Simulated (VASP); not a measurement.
# BAs (F-43m) in VASP: a series of runs

BAs is run at these levels: PBE; tasks: relaxation of cell and atoms, single point.

Everything below comes from runs of VASP 6.6.1. Logs are shortened: lines on timing, memory, paths and dates and some standing lists are left out, and cuts for length are marked.

### 1 The cell of the first run

It takes space group F-43m (No. 216, cubic). Conventional cell: a = 4.819 Å, b = 4.819 Å, c = 4.819 Å, α = 90.00°, β = 90.00°, γ = 90.00°. B (site symmetry -43m) has 4 As at 2.09 Å within 2.8 Å. As (site symmetry -43m) has 4 B at 2.09 Å within 2.8 Å.

### 2 Relaxation of cell and atoms, PBE

File INCAR:

```
  PREC = Accurate
  ENCUT = 500
  EDIFF = 1E-7
  ISMEAR = 0
  SIGMA = 0.01
  LREAL = F
  LASPH = T
  NELM = 120
  ALGO = Normal
  ISIF = 3
  LWAVE = F
  LCHARG = F
  GGA = PE
  IBRION = 2
  NSW = 80
  EDIFFG = -0.005
  GGA_COMPAT = F
  NELMIN = 4
```

File KPOINTS:

```
regular mesh
0
Gamma
  10 10 10
```

File POSCAR:

```
BAs
1.0
    0.0000000000      2.4096270000      2.4096270000
    2.4096270000      0.0000000000      2.4096270000
    2.4096270000      2.4096270000      0.0000000000
B As
1 1
Direct
    0.7500000000      0.7500000000      0.7500000000
    0.0000000000      0.0000000000      0.0000000000
```

Potentials or basis: VASP PAW PBE potentials, release 64 (B, As).

Started as:

```sh
$ cat potpaw_PBE.64/B/POTCAR potpaw_PBE.64/As/POTCAR > POTCAR
$ mpirun -np 1 vasp_std > vasp.out
```

OUTCAR:

```text
PREC = Accurate
   ENCUT = 500
   EDIFF = 1E-7
   ISMEAR = 0
   LREAL = F
   LASPH = T
   NELM = 120
   ISIF = 3
   GGA = PE
   IBRION = 2
   NSW = 80
   EDIFFG = -0.005
   NELMIN = 4

 ion  position               nearest neighbor table
   1  0.750  0.750  0.750-   2 2.09   2 2.09   2 2.09   2 2.09
   2  0.000  0.000  0.000-   1 2.09   1 2.09   1 2.09   1 2.09

  LATTYP: Found a face centered cubic cell.
 ALAT       =     4.8192540000

  Lattice vectors:

 A1 = (   0.0000000000,   2.4096270000,   2.4096270000)
 A2 = (   2.4096270000,   0.0000000000,   2.4096270000)
 A3 = (   2.4096270000,   2.4096270000,   0.0000000000)

Analysis of symmetry for initial positions (statically):
=====================================================================
 Subroutine PRICEL returns:
 Original cell was already a primitive cell.

 Routine SETGRP: Setting up the symmetry group for a
 face centered cubic supercell.

 Subroutine GETGRP returns: Found 24 space group operations
 (whereof 24 operations were pure point group operations)
 out of a pool of 48 trial point group operations.

The static configuration has the point symmetry T_d .

Analysis of symmetry for dynamics (positions and initial velocities):
=====================================================================
 Subroutine PRICEL returns:
 Original cell was already a primitive cell.

 Routine SETGRP: Setting up the symmetry group for a
 face centered cubic supercell.

 Subroutine GETGRP returns: Found 24 space group operations
 (whereof 24 operations were pure point group operations)
 out of a pool of 48 trial point group operations.

The dynamic configuration has the point symmetry T_d .

 Subroutine INISYM returns: Found 24 space group operations
 (whereof 24 operations are pure point group operations),
 and found     1 'primitive' translations

----------------------------------------------------------------------------------------

                                     Primitive cell

  volume of cell :      27.9820

  direct lattice vectors                    reciprocal lattice vectors
     0.000000000  2.409627000  2.409627000    -0.207500995  0.207500995  0.207500995
     2.409627000  0.000000000  2.409627000     0.207500995 -0.207500995  0.207500995
     2.409627000  2.409627000  0.000000000     0.207500995  0.207500995 -0.207500995

  length of vectors
     3.407727184  3.407727184  3.407727184     0.359402266  0.359402266  0.359402266

  position of ions in fractional coordinates (direct lattice)
     0.750000000  0.750000000  0.750000000
     0.000000000  0.000000000  0.000000000

  ion indices of the primitive-cell ions
   primitive index   ion index
                 1           1
                 2           2

----------------------------------------------------------------------------------------

 KPOINTS: regular mesh

Automatic generation of k-mesh.
 Grid dimensions read from file:
 generate k-points for:   10   10   10

 Generating k-lattice:

  Cartesian coordinates                     Fractional coordinates (reciprocal lattice)
    -0.020750099  0.020750099  0.020750099     0.100000000  0.000000000  0.000000000
     0.020750099 -0.020750099  0.020750099     0.000000000  0.100000000  0.000000000
     0.020750099  0.020750099 -0.020750099     0.000000000  0.000000000  0.100000000

  Length of vectors
     0.035940227  0.035940227  0.035940227

  Shift w.r.t. Gamma in fractional coordinates (k-lattice)
     0.000000000  0.000000000  0.000000000

 Subroutine IBZKPT returns following result:
 ===========================================

 Found     47 irreducible k-points:

 Following reciprocal coordinates:
            Coordinates               Weight
  0.000000  0.000000  0.000000      1.000000
  0.100000  0.000000  0.000000      8.000000
  0.200000  0.000000  0.000000      8.000000
  0.300000  0.000000  0.000000      8.000000
  0.400000  0.000000  0.000000      8.000000
  0.500000  0.000000  0.000000      4.000000
[... 16 lines left out ...]
  0.300000  0.300000  0.000000      6.000000
  0.400000  0.300000  0.000000     24.000000
 [... further k-points ...]
   k-points           NKPTS =     47   k-points in BZ     NKDIM =     47   number of bands    NBANDS=      8
   number of dos      NEDOS =    301   number of ions     NIONS =      2
   total plane-waves  NPLWV =  21952
   dimension x,y,z NGX =    28 NGY =   28 NGZ =   28
   dimension x,y,z NGXF=    56 NGYF=   56 NGZF=   56
   ions per type =               1   1
   NGX,Y,Z   is equivalent  to a cutoff of  13.66, 13.66, 13.66 a.u.
   NGXF,Y,Z  is equivalent  to a cutoff of  27.32, 27.32, 27.32 a.u.
 SYSTEM =  unknown system
   PREC   = accura    normal or accurate (medium, high low for compatibility)
   ISTART =      0    job   : 0-new  1-cont  2-samecut
   ICHARG =      2    charge: 1-file 2-atom 10-const
   ISPIN  =      1    spin polarized calculation?
   LNONCOLLINEAR =      F non collinear calculations
   LSORBIT =      F    spin-orbit coupling
   LASPH  =      T    aspherical Exc in radial PAW
   ENCUT  =  500.0 eV  36.75 Ry    6.06 a.u.   6.21  6.21  6.21*2*pi/ulx,y,z
   NELM   =    120;   NELMIN=  4; NELMDL= -5     # of ELM steps
   EDIFF  = 0.1E-06   stopping-criterion for ELM
   LREAL  =      F    real-space projection
   EDIFFG = -.5E-02   stopping-criterion for IOM
   NSW    =     80    number of steps for IOM
   IBRION =      2    ionic relax: 0-MD 1-quasi-New 2-CG
   NFREE  =      1    steps in history (QN), initial steepest desc. (CG)
   ISIF   =      3    stress and relaxation
   ISYM   =      2    0-nonsym 1-usesym 2-fastsym
   POTIM  = 0.5000    time-step for ionic-motion
   TEBEG  =    0.0;   TEEND  =   0.0 temperature during run
   PSTRESS=    0.0 pullay stress
   NELECT =       8.0000    total number of electrons
   NUPDOWN=      -1.0000    fix difference up-down
   EMIN   =  10.00;   EMAX   =-10.00  energy-range for DOS
   EFERMI =   0.00;   METHOD = LEGACY
   ISMEAR =     0;   SIGMA  =   0.01  broadening in eV -4-tet -1-fermi 0-gaus
   EFERMI_NEDOS =   21; number of points for ismear=-14 and -15
   IALGO  =     38    algorithm
   IMIX   =      4    mixing-type and parameters
     AMIX     =   0.40;   BMIX     =  1.00
     AMIX_MAG =   1.60;   BMIX_MAG =  1.00
  volume/ion in A,a.u.               =      13.99        94.42
  Fermi-wavevector in a.u.,A,eV,Ry     =   1.078479  2.038030 15.825165  1.163117
  Thomas-Fermi vector in A             =   2.214419
   LORBIT       =      0    0 simple, 1 ext, 2 COOP (PROOUT), +10 PAW based schemes
   GGA     = PE    functional components
   LHFCALC =     F    Hartree Fock is set to
   AEXX    =    0.0000 exact exchange contribution
   IVDW    =     0    specifies the selected vdW correction
   LEPSILON=     F    determine dielectric tensor
   LRPA    =     F    only Hartree local field effects (RPA)
 conjugate gradient relaxation of ions
 non-spin polarized calculation
 Gauss-broadening in eV      SIGMA  =   0.01
  energy-cutoff  :      500.00
  volume of cell :       27.98
 maximum number of plane-waves:       728
 NGX is ok and might be reduce to    28

--------------------------------------- Ionic step        1  -------------------------------------------

 number of electron       8.0000000 magnetization

 Free energy of the ion-electron system (eV)
  ---------------------------------------------------
  ext. energy  EPLUGINS =         0.00000000
  ---------------------------------------------------
  free energy    TOTEN  =       -11.41340570 eV

  energy without entropy =      -11.41340570  energy(sigma->0) =      -11.41340570

------------------------ aborting loop because EDIFF is reached ----------------------------------------

  FORCE on cell =-STRESS in cart. coord.  units (eV):
  Direction    XX          YY          ZZ          XY          YZ          ZX
  --------------------------------------------------------------------------------------
  -------------------------------------------------------------------------------------
  Total       -0.0386414     -0.0386414     -0.0386414     -0.0000000     -0.0000000      0.0000000
  in kB       -2.2125038     -2.2125038     -2.2125038     -0.0000000     -0.0000000      0.0000000
  external PRESSURE =      -2.2125038 kB  Pullay stress =       0.0000000 kB
[... 57 lines left out ...]
  energy  without entropy=      -11.4134276379  energy(sigma->0) =      -11.41342764

--------------------------------------- Ionic step        3  -------------------------------------------

 number of electron       8.0000000 magnetization

 Free energy of the ion-electron system (eV)
  ---------------------------------------------------
  ext. energy  EPLUGINS =         0.00000000
  ---------------------------------------------------
  free energy    TOTEN  =       -11.41344050 eV

  energy without entropy =      -11.41344050  energy(sigma->0) =      -11.41344050

 E-fermi :   5.9591     XC(G=0): -10.4777

 val. band max:        5.8569211903   @ k =   0.0000   0.0000   0.0000
 cond. band min:       7.0576755373   @ k =   0.4000   0.4000   0.0000
 fundamental gap:      1.2007543470
 Fermi energy:         5.9590719528

 k-point     1 :       0.0000    0.0000    0.0000
  band No.  band energies     occupation
      1      -9.3217      2.00000
      2       5.8569      2.00000
      3       5.8569      2.00000
      4       5.8569      2.00000
      5       9.1029      0.00000
      6       9.1029      0.00000
      7       9.1029      0.00000
      8      10.2323      0.00000
[... 243 lines left out ...]
 k-point    24 :       0.4000    0.3000    0.0000
  band No.  band energies     occupation
      1      -6.7448      2.00000
      2      -0.5352      2.00000
      3       1.9822      2.00000
      4       2.4595      2.00000
      5       7.5659      0.00000
      6       9.2432      0.00000
      7      14.5186      0.00000
      8      14.7644      0.00000

 [... further k-points ...]
[... 5 lines left out ...]
  --------------------------------------------------------------------------------------
  -------------------------------------------------------------------------------------
  Total        0.0017457      0.0017457      0.0017457     -0.0000000      0.0000000     -0.0000000
  in kB        0.1001317      0.1001317      0.1001317     -0.0000000      0.0000000     -0.0000000
  external PRESSURE =       0.1001317 kB  Pullay stress =       0.0000000 kB
[... 17 lines left out ...]
  FREE ENERGIE OF THE ION-ELECTRON SYSTEM (eV)
  ---------------------------------------------------
  free  energy   TOTEN  =       -11.4134405011 eV

  energy  without entropy=      -11.4134405011  energy(sigma->0) =      -11.41344050

 reached required accuracy - stopping structural energy minimisation
```

Run time: 26 s. Hardware: 1 thread of Intel Xeon 8481C, shared host; peak memory 0.17 GiB.

What came out:

- Free energy: -11.4134 eV
- Relaxed volume: 13.97 Å³/atom
- Relaxed cell: a = 3.406 Å, b = 3.406 Å, c = 3.406 Å, α = 60.00°, β = 60.00°, γ = 60.00°
- Space group after relaxing (to 0.1 Å): F-43m (No. 216)
- Energy gained by relaxing: 0.0 meV/atom
- Ionic steps: 3
- Pressure after relaxing: 0.0 GPa
- Band gap on the k mesh: 1.20 eV (least direct gap 3.25 eV)

Final structure:
```
B As
1.0
     0.00000    2.40821    2.40821
     2.40821    0.00000    2.40821
     2.40821    2.40821    0.00000
B As
1 1
Direct
  0.75000 0.75000 0.75000
  0.00000 0.00000 0.00000
```

Levels at points of the mesh, in eV from the valence-band top:
```csv
k point,band 1,band 2,band 3,band 4,band 5,band 6,band 7,band 8
"(0.00, 0.00, 0.00)",-15.18,0.00,0.00,0.00,3.25,3.25,3.25,4.38
"(0.50, 0.00, 0.00)",-12.40,-8.61,-1.78,-1.78,2.55,4.75,4.75,8.82
"(0.50, 0.50, 0.00)",-11.12,-8.39,-3.98,-3.98,1.46,1.46,11.13,11.13
```

### 3 Single point, PBE

This run uses another cell than the first one, of 13.90 Å³/atom.

File INCAR:

```
PREC     = Accurate       # precision mode
ENCUT    = 500            # plane-wave cutoff, eV
EDIFF    = 1E-6           # SCF threshold, eV
ISMEAR   = 0              # smearing method
SIGMA    = 0.01           # smearing width, eV
LREAL    = F              # projectors in reciprocal space
LASPH    = T              # aspherical terms in the spheres
NELM     = 120            # most SCF steps
ALGO     = Normal         # electronic algorithm
ISIF     = 2              # what is computed and relaxed
LWAVE    = F              # write WAVECAR
LCHARG   = F              # write CHGCAR
GGA      = PE             # functional
NBANDS   = 11             # bands
GGA_COMPAT= F
```

File KPOINTS:

```
Automatic mesh
0
Gamma
  10 10 10
```

File POSCAR:

```
BAs
1.0
    0.0000000000      2.4046708983      2.4046708983
    2.4046708983      0.0000000000      2.4046708983
    2.4046708983      2.4046708983      0.0000000000
B As
1 1
Direct
    0.7500000000      0.7500000000      0.7500000000
    0.0000000000      0.0000000000      0.0000000000
```

Potentials or basis: VASP PAW PBE potentials, release 64 (B, As).

Started as:

```sh
$ cat potpaw_PBE.64/B/POTCAR potpaw_PBE.64/As/POTCAR > POTCAR
$ mpirun -np 1 vasp_std > vasp.out
```

Run time: 19 s. Hardware: 1 thread of Intel Xeon 8481C, shared host; peak memory 0.16 GiB.

The run converged. Its results:

* Free energy: -11.4132 eV
* Pressure: 0.6 GPa
* Band gap on the k mesh: 1.20 eV (least direct gap 3.25 eV)

Levels at points of the mesh, in eV from the valence-band top:
| k point | band 1 | band 2 | band 3 | band 4 | band 5 | band 6 | band 7 | band 8 |
| --- | --- | --- | --- | --- | --- | --- | --- | --- |
| (0.00, 0.00, 0.00) | -15.22 | 0.00 | 0.00 | 0.00 | 3.25 | 3.25 | 3.25 | 4.43 |
| (0.50, 0.00, 0.00) | -12.42 | -8.64 | -1.79 | -1.79 | 2.57 | 4.76 | 4.76 | 8.82 |
| (0.50, 0.50, 0.00) | -11.13 | -8.42 | -4.00 | -4.00 | 1.45 | 1.46 | 11.17 | 11.17 |

A k mesh can miss the band edges.
